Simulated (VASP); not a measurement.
S:

```
CELL_PARAMETERS angstrom
3.96703 0.00000 0.00000
-1.98351 3.43554 0.00000
0.00000 0.00000 4.51134
ATOMIC_POSITIONS crystal
S 0.21800 0.00000 0.33330
S 0.00000 0.21800 0.66663
S 0.78200 0.78200 0.99997
```

```yaml
Program: VASP 6.6.1
Task: relaxation of cell and atoms
Functional: r2SCAN
Potentials_or_basis: VASP PAW PBE potentials, release 64 (S)
Cutoff: 600 eV
k_mesh: 7 × 7 × 6
Occupations: fermi-dirac, width 0.1 eV
Spin: no spin polarisation
```

At the start: pressure 0.7 GPa; volume 20.49 Å³/atom.

Q: How do energy, volume and symmetry change on relaxing?

A: Over 25 steps the energy falls by 92.3 meV/atom and the volume is 27.11 Å³/atom (+32.3 %); space group P3_121 (No. 152, to 0.1 Å) before and after.

The path:
```csv
step,energy change (eV),largest force (eV/Å),pressure (GPa),volume (Å³)
1,0.0000,0.8488,0.74,61.48
2,-0.0821,0.0621,3.37,62.33
3,-0.0882,0.2567,4.40,62.61
4,-0.1383,0.2506,3.14,64.94
5,-0.2138,0.2850,0.61,72.24
6,-0.2205,0.3049,-0.03,75.20
7,-0.2520,0.0464,-0.30,76.21
8,-0.2667,0.2638,-0.61,77.42
9,-0.2693,0.0843,0.93,76.90
10,-0.2711,0.0552,0.32,77.11
11,-0.2722,0.0321,0.30,77.49
12,-0.2743,0.0387,0.27,78.66
13,-0.2733,0.1909,0.25,81.02
14,-0.2748,0.0976,0.26,79.53
15,-0.2755,0.0429,0.06,80.02
16,-0.2758,0.0189,-0.17,80.58
17,-0.2764,0.0193,-0.12,80.76
18,-0.2770,0.0196,0.02,81.22
19,-0.2770,0.0183,0.01,81.20
20,-0.2768,0.0192,-0.05,80.98
21,-0.2770,0.0193,0.01,81.19
22,-0.2770,0.0065,0.05,81.22
23,-0.2770,0.0118,0.08,81.26
24,-0.2770,0.0062,0.06,81.25
25,-0.2770,0.0040,0.04,81.32
```

Final structure:
```cif
data_structure
_symmetry_space_group_name_H-M 'P 1'
_symmetry_Int_Tables_number 1
_cell_length_a 4.6286
_cell_length_b 4.6286
_cell_length_c 4.3832
_cell_angle_alpha 89.998
_cell_angle_beta 90.000
_cell_angle_gamma 120.000
_cell_volume 81.32
loop_
_atom_site_label
_atom_site_type_symbol
_atom_site_fract_x
_atom_site_fract_y
_atom_site_fract_z
_atom_site_occupancy
S1 S 0.18145 0.00000 0.33330 1
S2 S 0.00000 0.18144 0.66664 1
S3 S 0.81855 0.81856 0.99996 1
```

Caveat: the volume moved by over 15 % at a fixed basis, so the end points are rough; the PAW data sets were made with another functional, which shifts forces and pressure a little.

The r2SCAN cell relaxation behind this (3 atoms in its input) took 54 min of wall time on one MPI rank of Intel Xeon 6975P-C (Granite Rapids). The command was `mpirun -np 1 vasp_std > vasp.out`. The host was shared, so the time is rough.
